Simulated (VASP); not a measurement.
# BP (F-43m) in VASP: vibrations by perturbation theory with LDA

Aim: the vibrations by perturbation theory of BP with LDA.

Program: VASP 6.6.1. These are calculated values, not measurements. Logs are shortened: lines on timing, memory, paths and dates and some standing lists are left out, and cuts for length are marked.

### Step 1. The cell of the first run

Symmetry: F-43m, No. 216, cubic system. Conventional cell: a = 4.490 Å, b = 4.490 Å, c = 4.490 Å, α = 90.00°, β = 90.00°, γ = 90.00°. B (site symmetry -43m) has 4 P at 1.94 Å within 2.6 Å. P (site symmetry -43m) has 4 B at 1.94 Å within 2.6 Å.

### Step 2. Vibrations by perturbation theory, LDA

Input file INCAR:

```
PREC = Accurate
ENCUT = 500
EDIFF = 1E-8
ISMEAR = 0
SIGMA = 0.01
LREAL = F
LASPH = T
NELM = 120
ALGO = Normal
ISIF = 2
LWAVE = F
LCHARG = F
GGA = CA
IBRION = 8
NSW = 1
GGA_COMPAT = F
```

Input file KPOINTS:

```
regular mesh
0
Gamma
  12 12 12
```

Input file POSCAR:

```
BP
1.0
    0.0000000000      2.2452369710      2.2452369710
    2.2452369710      0.0000000000      2.2452369710
    2.2452369710      2.2452369710      0.0000000000
B P
1 1
Direct
    0.0000000000      0.0000000000      0.0000000000
    0.2500000000      0.2500000000      0.2500000000
```

Potentials or basis: VASP PAW LDA potentials, release 64 (B, P).

On the command line:

```bash
cat potpaw_LDA.64/B/POTCAR potpaw_LDA.64/P/POTCAR > POTCAR
mpirun -np 1 vasp_std > vasp.out
```

OUTCAR:

```text
PREC = Accurate
   ENCUT = 500
   EDIFF = 1E-8
   ISMEAR = 0
   LREAL = F
   LASPH = T
   NELM = 120
   ISIF = 2
   GGA = CA
   IBRION = 8
   NSW = 1

 ion  position               nearest neighbor table
   1  0.000  0.000  0.000-   2 1.94   2 1.94   2 1.94   2 1.94
   2  0.250  0.250  0.250-   1 1.94   1 1.94   1 1.94   1 1.94

  LATTYP: Found a face centered cubic cell.
 ALAT       =     4.4904739420

  Lattice vectors:

 A1 = (   0.0000000000,   2.2452369710,   2.2452369710)
 A2 = (   2.2452369710,   0.0000000000,   2.2452369710)
 A3 = (   2.2452369710,   2.2452369710,   0.0000000000)

Analysis of symmetry for initial positions (statically):
=====================================================================
 Subroutine PRICEL returns:
 Original cell was already a primitive cell.

 Routine SETGRP: Setting up the symmetry group for a
 face centered cubic supercell.

 Subroutine GETGRP returns: Found 24 space group operations
 (whereof 24 operations were pure point group operations)
 out of a pool of 48 trial point group operations.

The static configuration has the point symmetry T_d .

Analysis of symmetry for dynamics (positions and initial velocities):
=====================================================================
 Subroutine PRICEL returns:
 Original cell was already a primitive cell.

 Routine SETGRP: Setting up the symmetry group for a
 face centered cubic supercell.

 Subroutine GETGRP returns: Found 24 space group operations
 (whereof 24 operations were pure point group operations)
 out of a pool of 48 trial point group operations.

The dynamic configuration has the point symmetry T_d .

 Subroutine INISYM returns: Found 24 space group operations
 (whereof 24 operations are pure point group operations),
 and found     1 'primitive' translations

----------------------------------------------------------------------------------------

                                     Primitive cell

  volume of cell :      22.6369

  direct lattice vectors                    reciprocal lattice vectors
     0.000000000  2.245236971  2.245236971    -0.222693643  0.222693643  0.222693643
     2.245236971  0.000000000  2.245236971     0.222693643 -0.222693643  0.222693643
     2.245236971  2.245236971  0.000000000     0.222693643  0.222693643 -0.222693643

  length of vectors
     3.175244575  3.175244575  3.175244575     0.385716704  0.385716704  0.385716704

  position of ions in fractional coordinates (direct lattice)
     0.000000000  0.000000000  0.000000000
     0.250000000  0.250000000  0.250000000

  ion indices of the primitive-cell ions
   primitive index   ion index
                 1           1
                 2           2

----------------------------------------------------------------------------------------

 KPOINTS: regular mesh

Automatic generation of k-mesh.
 Grid dimensions read from file:
 generate k-points for:   12   12   12

 Generating k-lattice:

  Cartesian coordinates                     Fractional coordinates (reciprocal lattice)
    -0.018557804  0.018557804  0.018557804     0.083333333  0.000000000  0.000000000
     0.018557804 -0.018557804  0.018557804     0.000000000  0.083333333  0.000000000
     0.018557804  0.018557804 -0.018557804     0.000000000  0.000000000  0.083333333

  Length of vectors
     0.032143059  0.032143059  0.032143059

  Shift w.r.t. Gamma in fractional coordinates (k-lattice)
     0.000000000  0.000000000  0.000000000

 Subroutine IBZKPT returns following result:
 ===========================================

 Found     72 irreducible k-points:

 Following reciprocal coordinates:
            Coordinates               Weight
  0.000000  0.000000  0.000000      1.000000
  0.083333  0.000000  0.000000      8.000000
  0.166667  0.000000  0.000000      8.000000
  0.250000  0.000000  0.000000      8.000000
  0.333333  0.000000  0.000000      8.000000
  0.416667  0.000000  0.000000      8.000000
[... 16 lines left out ...]
  0.500000  0.166667  0.000000     24.000000
 -0.416667  0.166667  0.000000     24.000000
 [... further k-points ...]
   k-points           NKPTS =     72   k-points in BZ     NKDIM =     72   number of bands    NBANDS=      8
   number of dos      NEDOS =    301   number of ions     NIONS =      2
   total plane-waves  NPLWV =  13824
   dimension x,y,z NGX =    24 NGY =   24 NGZ =   24
   dimension x,y,z NGXF=    48 NGYF=   48 NGZF=   48
   ions per type =               1   1
   NGX,Y,Z   is equivalent  to a cutoff of  12.57, 12.57, 12.57 a.u.
   NGXF,Y,Z  is equivalent  to a cutoff of  25.13, 25.13, 25.13 a.u.
 SYSTEM =  unknown system
   PREC   = accura    normal or accurate (medium, high low for compatibility)
   ISTART =      0    job   : 0-new  1-cont  2-samecut
   ICHARG =      2    charge: 1-file 2-atom 10-const
   ISPIN  =      1    spin polarized calculation?
   LNONCOLLINEAR =      F non collinear calculations
   LSORBIT =      F    spin-orbit coupling
   LASPH  =      T    aspherical Exc in radial PAW
   ENCUT  =  500.0 eV  36.75 Ry    6.06 a.u.   5.79  5.79  5.79*2*pi/ulx,y,z
   NELM   =    120;   NELMIN=  2; NELMDL= -5     # of ELM steps
   EDIFF  = 0.1E-07   stopping-criterion for ELM
   LREAL  =      F    real-space projection
   EDIFFG = 0.1E-06   stopping-criterion for IOM
   NSW    =      1    number of steps for IOM
   IBRION =      8    ionic relax: 0-MD 1-quasi-New 2-CG
   NFREE  =      0    steps in history (QN), initial steepest desc. (CG)
   ISIF   =      2    stress and relaxation
   ISYM   =      2    0-nonsym 1-usesym 2-fastsym
   POTIM  = 0.5000    time-step for ionic-motion
   TEBEG  =    0.0;   TEEND  =   0.0 temperature during run
   PSTRESS=    0.0 pullay stress
   NELECT =       8.0000    total number of electrons
   NUPDOWN=      -1.0000    fix difference up-down
   EMIN   =  10.00;   EMAX   =-10.00  energy-range for DOS
   EFERMI =   0.00;   METHOD = LEGACY
   ISMEAR =     0;   SIGMA  =   0.01  broadening in eV -4-tet -1-fermi 0-gaus
   EFERMI_NEDOS =   21; number of points for ismear=-14 and -15
   IALGO  =     38    algorithm
   IMIX   =      4    mixing-type and parameters
     AMIX     =   0.40;   BMIX     =  1.00
     AMIX_MAG =   1.60;   BMIX_MAG =  1.00
  volume/ion in A,a.u.               =      11.32        76.38
  Fermi-wavevector in a.u.,A,eV,Ry     =   1.157442  2.187249 18.227350  1.339672
  Thomas-Fermi vector in A             =   2.294054
   LORBIT       =      0    0 simple, 1 ext, 2 COOP (PROOUT), +10 PAW based schemes
   GGA     = CA    functional components
   LHFCALC =     F    Hartree Fock is set to
   AEXX    =    0.0000 exact exchange contribution
   IVDW    =     0    specifies the selected vdW correction
   LEPSILON=     F    determine dielectric tensor
   LRPA    =     F    only Hartree local field effects (RPA)
 non-spin polarized calculation
 Gauss-broadening in eV      SIGMA  =   0.01
  energy-cutoff  :      500.00
  volume of cell :       22.64
 maximum number of plane-waves:       589
   NGX = 11   NGY = 11   NGZ = 11

--------------------------------------- Ionic step        1  -------------------------------------------

 number of electron       8.0000001 magnetization

 Free energy of the ion-electron system (eV)
  ---------------------------------------------------
  ext. energy  EPLUGINS =         0.00000000
  ---------------------------------------------------
  free energy    TOTEN  =       -14.39936420 eV

  energy without entropy =      -14.39936420  energy(sigma->0) =      -14.39936420

 E-fermi :   7.8485     XC(G=0): -11.2188

 val. band max:        7.7868483965   @ k =   0.0000   0.0000   0.0000
 cond. band min:       8.9313531104   @ k =   0.4167   0.4167   0.0000
 fundamental gap:      1.1445047138
 Fermi energy:         7.8484904358

 k-point     1 :       0.0000    0.0000    0.0000
  band No.  band energies     occupation
      1      -7.8844      2.00000
      2       7.7868      2.00000
      3       7.7868      2.00000
      4       7.7868      2.00000
      5      11.2159      0.00000
      6      11.2159      0.00000
      7      11.2159      0.00000
      8      15.6416      0.00000
[... 243 lines left out ...]
 k-point    24 :      -0.4167    0.1667    0.0000
  band No.  band energies     occupation
      1      -4.1004      2.00000
      2      -0.9631      2.00000
      3       3.8174      2.00000
      4       5.4216      2.00000
      5      11.3089      0.00000
      6      13.9414      0.00000
      7      14.2297      0.00000
      8      18.2652      0.00000

 [... further k-points ...]

------------------------ aborting loop because EDIFF is reached ----------------------------------------

  FORCE on cell =-STRESS in cart. coord.  units (eV):
  Direction    XX          YY          ZZ          XY          YZ          ZX
  --------------------------------------------------------------------------------------
  -------------------------------------------------------------------------------------
  Total       -0.0152515     -0.0152515     -0.0152515      0.0000000      0.0000000      0.0000000
  in kB       -1.0794613     -1.0794613     -1.0794613      0.0000000      0.0000000      0.0000000
  external PRESSURE =      -1.0794613 kB  Pullay stress =       0.0000000 kB

 VOLUME and BASIS-vectors are now :
 -----------------------------------------------------------------------------
  energy-cutoff  :      500.00
  volume of cell :       22.64
      direct lattice vectors                 reciprocal lattice vectors
     0.000000000  2.245236971  2.245236971    -0.222693643  0.222693643  0.222693643
     2.245236971  0.000000000  2.245236971     0.222693643 -0.222693643  0.222693643
     2.245236971  2.245236971  0.000000000     0.222693643  0.222693643 -0.222693643

 POSITION                                       TOTAL-FORCE (eV/Angst)
 -----------------------------------------------------------------------------------
      0.00000      0.00000      0.00000        -0.000000      0.000000      0.000000
      1.12262      1.12262      1.12262         0.000000     -0.000000     -0.000000
 -----------------------------------------------------------------------------------
    total drift:                                0.000000      0.000000      0.000000

  FREE ENERGIE OF THE ION-ELECTRON SYSTEM (eV)
  ---------------------------------------------------
  free  energy   TOTEN  =       -14.3993641966 eV

  energy  without entropy=      -14.3993641966  energy(sigma->0) =      -14.39936420

[... ionic steps 2 to 3 ...]

--------------------------------------- Ionic step        4  -------------------------------------------

------------------------ aborting loop because EDIFF is reached ----------------------------------------

[... ionic steps 5 to 6 ...]

--------------------------------------- Ionic step        7  -------------------------------------------

 Free energy of the ion-electron system (eV)
  ---------------------------------------------------
  ---------------------------------------------------
  free energy    TOTEN  =        -0.04119586 eV

  energy without entropy =       -0.04119586

------------------------ aborting loop because EDIFF is reached ----------------------------------------

 INTERNAL STRAIN TENSOR  FOR ION    2  DIRECTION 1   (eV/Angst):
 -----------------------------------------------------------------------------
     0.00463  0.00000  0.00000
     0.00000  0.00002 -7.56686
     0.00000 -7.56686  0.00002

 INTERNAL STRAIN TENSOR FOR ION    2 for displacements in x,y,z  (eV/Angst):
          X           Y           Z          XY          YZ          ZX
  --------------------------------------------------------------------------------
  x     0.00000     0.00000     0.00000     0.00000    -7.56686     0.00000
  y    -0.00000     0.00000    -0.00000     0.00000     0.00000    -7.56686
  z     0.00000     0.00000     0.00000    -7.56686     0.00000     0.00000

 SECOND DERIVATIVES (NOT SYMMETRIZED)
 ------------------------------------
               1X          1Y          1Z          2X          2Y          2Z
  1X   -19.764686    0.000000    0.000000   19.764686    0.000000    0.000000
  1Y     0.000000  -19.764686    0.000000    0.000000   19.764686    0.000000
  1Z     0.000000    0.000000  -19.764686    0.000000    0.000000   19.764686
  2X    19.770360    0.000000    0.000000  -19.770360    0.000000    0.000000
  2Y     0.000000   19.770360    0.000000    0.000000  -19.770360    0.000000
  2Z     0.000000    0.000000   19.770360    0.000000    0.000000  -19.770360

 Eigenvectors and eigenvalues of the dynamical matrix
 ----------------------------------------------------

   1 f  =   24.552202 THz   154.266032 2PiTHz  818.973288 cm-1   101.539701 meV
             X         Y         Z           dx          dy          dz
      0.000000  0.000000  0.000000    -0.860939    0.000000    0.000000
      1.122618  1.122618  1.122618     0.508708    0.000000    0.000000
[... 21 lines left out ...]
   6 f/i=    0.001543 THz     0.009696 2PiTHz    0.051475 cm-1     0.006382 meV
             X         Y         Z           dx          dy          dz
      0.000000  0.000000  0.000000     0.000000   -0.508708    0.000000
      1.122618  1.122618  1.122618     0.000000   -0.860939    0.000000

--------------------------------------------------------------------------------------------------------

 ELASTIC MODULI CONTR FROM IONIC RELAXATION (kBar)
 Direction    XX          YY          ZZ          XY          YZ          ZX
 --------------------------------------------------------------------------------
 XX          -0.0000     -0.0000     -0.0000      0.0000      0.0000     -0.0000
 YY          -0.0000     -0.0000     -0.0000      0.0000      0.0000      0.0000
 ZZ          -0.0000     -0.0000     -0.0000      0.0000      0.0000     -0.0000
 XY           0.0000      0.0000      0.0000   -216.6187      0.0000      0.0000
 YZ           0.0000      0.0000      0.0000      0.0000   -216.6187      0.0000
 ZX          -0.0000      0.0000     -0.0000      0.0000      0.0000   -216.6187
 --------------------------------------------------------------------------------
```

It took 86 s on 1 thread of Intel Xeon 8481C, shared host; peak memory 0.24 GiB.

Results:

| Quantity | Value |
| --- | --- |
| Highest phonon frequency at Γ, LO-TO splitting left out | 819 cm⁻¹ |

Phonon frequencies in cm⁻¹ (negative: imaginary):
| q point | frequencies |
| --- | --- |
| (0.000, 0.000, 0.000) | 0 0 0 819 819 819 |
